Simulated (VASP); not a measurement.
# F (Im-3m) in VASP: notebook

The runs below take F through single point, with PBE.

Everything below comes from runs of VASP 6.6.1. Logs are shortened: lines on timing, memory, paths and dates and some standing lists are left out, and cuts for length are marked.

### 1 The cell of the first run

It takes space group Im-3m (No. 229, cubic). Conventional cell: a = 2.288 Å, b = 2.288 Å, c = 2.288 Å, α = 90.00°, β = 90.00°, γ = 90.00°. Within 2.6 Å of F (site symmetry m-3m) lie 14 F at 1.98 to 2.29 Å.

### 2 Single point, PBE

Contents of INCAR:

```
SYSTEM = F
ALGO     = Normal         ! electronic algorithm
EDIFF    = 1E-6           ! SCF threshold, eV
ENCUT    = 600            ! plane-wave cutoff, eV
GGA      = PE             ! functional
GGA_COMPAT= .False.      
ISIF     = 2              ! what is computed and relaxed
ISMEAR   = -1             ! smearing method
LASPH    = .True.         ! aspherical terms in the spheres
LCHARG   = .False.        ! write CHGCAR
LREAL    = .False.        ! projectors in reciprocal space
LWAVE    = .False.        ! write WAVECAR
NBANDS   = 10             ! bands
NELM     = 120            ! most SCF steps
PREC     = Accurate       ! precision mode
SIGMA    = 0.08           ! smearing width, eV
```

Contents of KPOINTS:

```
k-points
0
Gamma
  22 22 22
  0 0 0
```

Contents of POSCAR:

```
F
1.0
   -1.1441004459      1.1441004459      1.1441004459
    1.1441004459     -1.1441004459      1.1441004459
    1.1441004459      1.1441004459     -1.1441004459
F
1
Direct
    0.0000000000      0.0000000000      0.0000000000
```

Potentials or basis: VASP PAW PBE potentials, release 64 (F).

Run with:

```
$ cat potpaw_PBE.64/F/POTCAR > POTCAR
$ mpirun -np 1 vasp_std > vasp.out
```

OUTCAR:

```text
SYSTEM = F
   EDIFF = 1E-6
   ENCUT = 600
   GGA = PE
   ISIF = 2
   ISMEAR = -1
   LASPH = .True.
   LREAL = .False.
   NELM = 120
   PREC = Accurate

 ion  position               nearest neighbor table
   1  0.000  0.000  0.000-

  LATTYP: Found a body centered cubic cell.
 ALAT       =     2.2882008918

  Lattice vectors:

 A1 = (  -1.1441004459,   1.1441004459,   1.1441004459)
 A2 = (   1.1441004459,  -1.1441004459,   1.1441004459)
 A3 = (   1.1441004459,   1.1441004459,  -1.1441004459)

Analysis of symmetry for initial positions (statically):
=====================================================================
 Subroutine PRICEL returns:
 Original cell was already a primitive cell.

 Routine SETGRP: Setting up the symmetry group for a
 body centered cubic supercell.

 Subroutine GETGRP returns: Found 48 space group operations
 (whereof 48 operations were pure point group operations)
 out of a pool of 48 trial point group operations.

The static configuration has the point symmetry O_h .

Analysis of symmetry for dynamics (positions and initial velocities):
=====================================================================
 Subroutine PRICEL returns:
 Original cell was already a primitive cell.

 Routine SETGRP: Setting up the symmetry group for a
 body centered cubic supercell.

 Subroutine GETGRP returns: Found 48 space group operations
 (whereof 48 operations were pure point group operations)
 out of a pool of 48 trial point group operations.

The dynamic configuration has the point symmetry O_h .

 Subroutine INISYM returns: Found 48 space group operations
 (whereof 48 operations are pure point group operations),
 and found     1 'primitive' translations

----------------------------------------------------------------------------------------

                                     Primitive cell

  volume of cell :       5.9904

  direct lattice vectors                    reciprocal lattice vectors
    -1.144100446  1.144100446  1.144100446     0.000000000  0.437024565  0.437024565
     1.144100446 -1.144100446  1.144100446     0.437024565  0.000000000  0.437024565
     1.144100446  1.144100446 -1.144100446     0.437024565  0.437024565  0.000000000

  length of vectors
     1.981640101  1.981640101  1.981640101     0.618046067  0.618046067  0.618046067

  position of ions in fractional coordinates (direct lattice)
     0.000000000  0.000000000  0.000000000

  ion indices of the primitive-cell ions
   primitive index   ion index
                 1           1

----------------------------------------------------------------------------------------

 KPOINTS: k-points

Automatic generation of k-mesh.
 Grid dimensions read from file:
 generate k-points for:   22   22   22

 Generating k-lattice:

  Cartesian coordinates                     Fractional coordinates (reciprocal lattice)
     0.000000000  0.019864753  0.019864753     0.045454545  0.000000000  0.000000000
     0.019864753  0.000000000  0.019864753     0.000000000  0.045454545  0.000000000
     0.019864753  0.019864753  0.000000000     0.000000000  0.000000000  0.045454545

  Length of vectors
     0.028093003  0.028093003  0.028093003

  Shift w.r.t. Gamma in fractional coordinates (k-lattice)
     0.000000000  0.000000000  0.000000000

 Subroutine IBZKPT returns following result:
 ===========================================

 Found    328 irreducible k-points:

 Following reciprocal coordinates:
            Coordinates               Weight
  0.000000  0.000000  0.000000      1.000000
  0.045455  0.000000  0.000000     12.000000
  0.090909  0.000000  0.000000     12.000000
  0.136364  0.000000  0.000000     12.000000
  0.181818  0.000000  0.000000     12.000000
  0.227273  0.000000  0.000000     12.000000
[... 16 lines left out ...]
  0.090909  0.090909  0.000000     24.000000
  0.136364  0.090909  0.000000     48.000000
 [... further k-points ...]
   k-points           NKPTS =    328   k-points in BZ     NKDIM =    328   number of bands    NBANDS=     10
   number of dos      NEDOS =    301   number of ions     NIONS =      1
   total plane-waves  NPLWV =   4096
   dimension x,y,z NGX =    16 NGY =   16 NGZ =   16
   dimension x,y,z NGXF=    32 NGYF=   32 NGZF=   32
   ions per type =               1
   NGX,Y,Z   is equivalent  to a cutoff of  13.42, 13.42, 13.42 a.u.
   NGXF,Y,Z  is equivalent  to a cutoff of  26.85, 26.85, 26.85 a.u.
 SYSTEM =  F
   PREC   = accura    normal or accurate (medium, high low for compatibility)
   ISTART =      0    job   : 0-new  1-cont  2-samecut
   ICHARG =      2    charge: 1-file 2-atom 10-const
   ISPIN  =      1    spin polarized calculation?
   LNONCOLLINEAR =      F non collinear calculations
   LSORBIT =      F    spin-orbit coupling
   LASPH  =      T    aspherical Exc in radial PAW
   ENCUT  =  600.0 eV  44.10 Ry    6.64 a.u.   3.96  3.96  3.96*2*pi/ulx,y,z
   NELM   =    120;   NELMIN=  2; NELMDL= -5     # of ELM steps
   EDIFF  = 0.1E-05   stopping-criterion for ELM
   LREAL  =      F    real-space projection
   EDIFFG = 0.1E-04   stopping-criterion for IOM
   NSW    =      0    number of steps for IOM
   IBRION =     -1    ionic relax: 0-MD 1-quasi-New 2-CG
   NFREE  =      0    steps in history (QN), initial steepest desc. (CG)
   ISIF   =      2    stress and relaxation
   ISYM   =      2    0-nonsym 1-usesym 2-fastsym
   POTIM  = 0.5000    time-step for ionic-motion
   TEBEG  =    0.0;   TEEND  =   0.0 temperature during run
   PSTRESS=    0.0 pullay stress
   NELECT =       7.0000    total number of electrons
   NUPDOWN=      -1.0000    fix difference up-down
   EMIN   =  10.00;   EMAX   =-10.00  energy-range for DOS
   EFERMI =   0.00;   METHOD = LEGACY
   ISMEAR =    -1;   SIGMA  =   0.08  broadening in eV -4-tet -1-fermi 0-gaus
   EFERMI_NEDOS =   21; number of points for ismear=-14 and -15
   IALGO  =     38    algorithm
   IMIX   =      4    mixing-type and parameters
     AMIX     =   0.40;   BMIX     =  1.00
     AMIX_MAG =   1.60;   BMIX_MAG =  1.00
  volume/ion in A,a.u.               =       5.99        40.42
  Fermi-wavevector in a.u.,A,eV,Ry     =   1.724342  3.258534 40.454946  2.973355
  Thomas-Fermi vector in A             =   2.800049
   LORBIT       =      0    0 simple, 1 ext, 2 COOP (PROOUT), +10 PAW based schemes
   GGA     = PE    functional components
   LHFCALC =     F    Hartree Fock is set to
   AEXX    =    0.0000 exact exchange contribution
   IVDW    =     0    specifies the selected vdW correction
   LEPSILON=     F    determine dielectric tensor
   LRPA    =     F    only Hartree local field effects (RPA)
 non-spin polarized calculation
  energy-cutoff  :      600.00
  volume of cell :        5.99
 maximum number of plane-waves:       212
   NGX =  7   NGY =  7   NGZ =  7

 number of electron       7.0000009 magnetization

 Free energy of the ion-electron system (eV)
  ---------------------------------------------------
  ext. energy  EPLUGINS =         0.00000000
  ---------------------------------------------------
  free energy    TOTEN  =        -0.00751839 eV

  energy without entropy =        0.02359434  energy(sigma->0) =        0.00803798

 E-fermi :   3.0157     XC(G=0): -13.4616

 val. band max:        3.0150519254   @ k =  -0.4545   0.5000   0.0909
 cond. band min:       3.0171752375   @ k =  -0.1818   0.2273   0.0455
 fundamental gap:      0.0021233122
 Fermi energy:         3.0156847237

 k-point     1 :       0.0000    0.0000    0.0000
  band No.  band energies     occupation
      1     -23.7252      2.00000
      2       4.0227      0.00001
      3       4.0227      0.00001
      4       4.0227      0.00001
      5      23.4846      0.00000
      6      46.7272      0.00000
      7      46.7272      0.00000
      8      46.7272      0.00000
      9      51.1393      0.00000
     10      51.1393      0.00000

 k-point     2 :       0.0455    0.0000    0.0000
  band No.  band energies     occupation
      1     -23.6530      2.00000
      2       3.8329      0.00007
      3       3.9724      0.00001
      4       4.0156      0.00001
      5      23.6337      0.00000
      6      45.9045      0.00000
      7      46.0083      0.00000
      8      46.9424      0.00000
      9      49.7604      0.00000
     10      50.4260      0.00000

 k-point     3 :       0.0909    0.0000    0.0000
  band No.  band energies     occupation
      1     -23.4384      2.00000
      2       3.2860      0.06589
      3       3.8270      0.00008
      4       3.9946      0.00001
      5      24.0554      0.00000
      6      43.4889      0.00000
      7      44.4805      0.00000
      8      47.5792      0.00000
      9      49.3088      0.00000
     10      49.3575      0.00000

 k-point     4 :       0.1364    0.0000    0.0000
  band No.  band energies     occupation
      1     -23.0874      2.00000
      2       2.4394      1.99851
      3       3.6024      0.00131
      4       3.9612      0.00001
      5      24.6802      0.00000
      6      40.7158      0.00000
      7      42.8016      0.00000
      8      48.3546      0.00000
      9      48.6113      0.00000
     10      49.7871      0.00000

 k-point     5 :       0.1818    0.0000    0.0000
  band No.  band energies     occupation
      1     -22.6102      2.00000
      2       1.3678      2.00000
      3       3.3215      0.04279
      4       3.9175      0.00003
      5      25.4101      0.00000
      6      38.1805      0.00000
      7      41.2074      0.00000
      8      47.6535      0.00000
      9      49.9953      0.00000
     10      50.5714      0.00000

 k-point     6 :       0.2273    0.0000    0.0000
  band No.  band energies     occupation
      1     -22.0237      2.00000
      2       0.1494      2.00000
      3       3.0111      1.02867
      4       3.8666      0.00005
      5      26.1293      0.00000
      6      36.0561      0.00000
      7      39.7787      0.00000
      8      47.2170      0.00000
      9      51.5701      0.00000
     10      51.6750      0.00000
[... 183 lines left out ...]
 k-point    21 :       0.4091    0.0455    0.0000
  band No.  band energies     occupation
      1     -19.0350      2.00000
      2      -4.8932      2.00000
      3       1.8109      2.00000
      4       3.5821      0.00168
      5      26.7265      0.00000
      6      32.9609      0.00000
      7      35.8355      0.00000
      8      47.7292      0.00000
      9      56.1622      0.00000
     10      59.9485      0.00000

 k-point    22 :       0.4545    0.0455    0.0000
  band No.  band energies     occupation
      1     -18.7324      2.00000
      2      -5.3396      2.00000
      3       1.7270      2.00000
      4       3.5649      0.00209
      5      26.5662      0.00000
      6      33.0425      0.00000
      7      35.6177      0.00000
      8      47.8868      0.00000
      9      56.4421      0.00000
     10      60.8370      0.00000

 k-point    23 :       0.0909    0.0909    0.0000
  band No.  band energies     occupation
      1     -22.8806      2.00000
      2       2.0077      1.99999
      3       3.5578      0.00228
      4       3.8090      0.00010
      5      25.0308      0.00000
      6      39.8922      0.00000
      7      41.3406      0.00000
      8      47.7586      0.00000
      9      49.1754      0.00000
     10      51.6202      0.00000

 k-point    24 :       0.1364    0.0909    0.0000
  band No.  band energies     occupation
      1     -22.4106      2.00000
      2       1.0451      2.00000
      3       3.2544      0.09633
      4       3.7251      0.00028
      5      25.7350      0.00000
      6      37.7183      0.00000
      7      39.8782      0.00000
      8      47.5993      0.00000
      9      50.4549      0.00000
     10      52.3770      0.00000

 [... further k-points ...]

------------------------ aborting loop because EDIFF is reached ----------------------------------------

  FORCE on cell =-STRESS in cart. coord.  units (eV):
  Direction    XX          YY          ZZ          XY          YZ          ZX
  --------------------------------------------------------------------------------------
  -------------------------------------------------------------------------------------
  Total        4.0765964      4.0765964      4.0765964      0.0000000     -0.0000000     -0.0000000
  in kB     1090.3246719   1090.3246719   1090.3246719      0.0000000     -0.0000000     -0.0000000
  external PRESSURE =    1090.3246719 kB  Pullay stress =       0.0000000 kB

 VOLUME and BASIS-vectors are now :
 -----------------------------------------------------------------------------
  energy-cutoff  :      600.00
  volume of cell :        5.99
      direct lattice vectors                 reciprocal lattice vectors
    -1.144100446  1.144100446  1.144100446     0.000000000  0.437024565  0.437024565
     1.144100446 -1.144100446  1.144100446     0.437024565  0.000000000  0.437024565
     1.144100446  1.144100446 -1.144100446     0.437024565  0.437024565  0.000000000

 POSITION                                       TOTAL-FORCE (eV/Angst)
 -----------------------------------------------------------------------------------
      0.00000      0.00000      0.00000        -0.000000     -0.000000     -0.000000
 -----------------------------------------------------------------------------------
    total drift:                                0.000000      0.000000     -0.000000

  FREE ENERGIE OF THE ION-ELECTRON SYSTEM (eV)
  ---------------------------------------------------
  free  energy   TOTEN  =        -0.0075183895 eV

  energy  without entropy=        0.0235943398  energy(sigma->0) =        0.00803798
```

Run time: 11 s. Hardware: 1 thread of Intel Xeon 8481C, shared host; peak memory 0.12 GiB.

What came out:

- Free energy: -0.0075 eV
- Pressure: 109.0 GPa
- Band gap on the k mesh: zero (an odd number of electrons rules out a gap without spin polarisation)

Caveat: the cell stands under pressure; an odd number of electrons without spin polarisation forces a metal; a magnetic or distorted state may lie lower.

### 3 Single point, PBE

Contents of INCAR:

```
  PREC = Accurate
  ENCUT = 600
  EDIFF = 1E-6
  ISMEAR = -1
  SIGMA = 0.08
  LREAL = False
  LASPH = True
  NELM = 120
  ALGO = Normal
  ISIF = 2
  LWAVE = False
  LCHARG = False
  GGA = PE
  NBANDS = 10
  GGA_COMPAT = False
```

Contents of KPOINTS:

```
regular mesh
0
Gamma
  22 22 22
```

Contents of POSCAR:

```
F
1.0
   -1.1440557332      1.1440557332      1.1440557332
    1.1440557332     -1.1440557332      1.1440557332
    1.1440557332      1.1440557332     -1.1440557332
F
1
Direct
    0.0000000000      0.0000000000      0.0000000000
```

Potentials or basis: VASP PAW PBE potentials, release 64 (F).

Run with:

```
$ cat potpaw_PBE.64/F/POTCAR > POTCAR
$ mpirun -np 1 vasp_std > vasp.out
```

Run time: 7.4 s. Hardware: 1 thread of Intel Xeon (Emerald Rapids), shared host; peak memory 0.12 GiB.

It converged, with:

```
Free energy            : -0.0070 eV
Pressure               : 109.1 GPa
Band gap on the k mesh : zero (an odd number of electrons rules out a gap without spin polarisation)
```

Levels at points of the mesh, in eV from the Fermi level:
| k point | band 1 | band 2 | band 3 | band 4 | band 5 | band 6 | band 7 | band 8 |
| --- | --- | --- | --- | --- | --- | --- | --- | --- |
| (0.00, 0.00, 0.00) | -26.74 | 1.01 | 1.01 | 1.01 | 20.47 | 43.71 | 43.71 | 43.71 |
| (0.50, 0.00, 0.00) | -21.74 | -8.47 | -1.21 | 0.63 | 23.39 | 30.10 | 32.69 | 44.81 |
| (0.50, 0.50, 0.50) | -18.95 | -4.28 | -4.28 | -4.28 | 21.02 | 21.02 | 42.24 | 42.24 |

Caveat: the cell stands under pressure; an odd number of electrons without spin polarisation forces a metal; a magnetic or distorted state may lie lower.
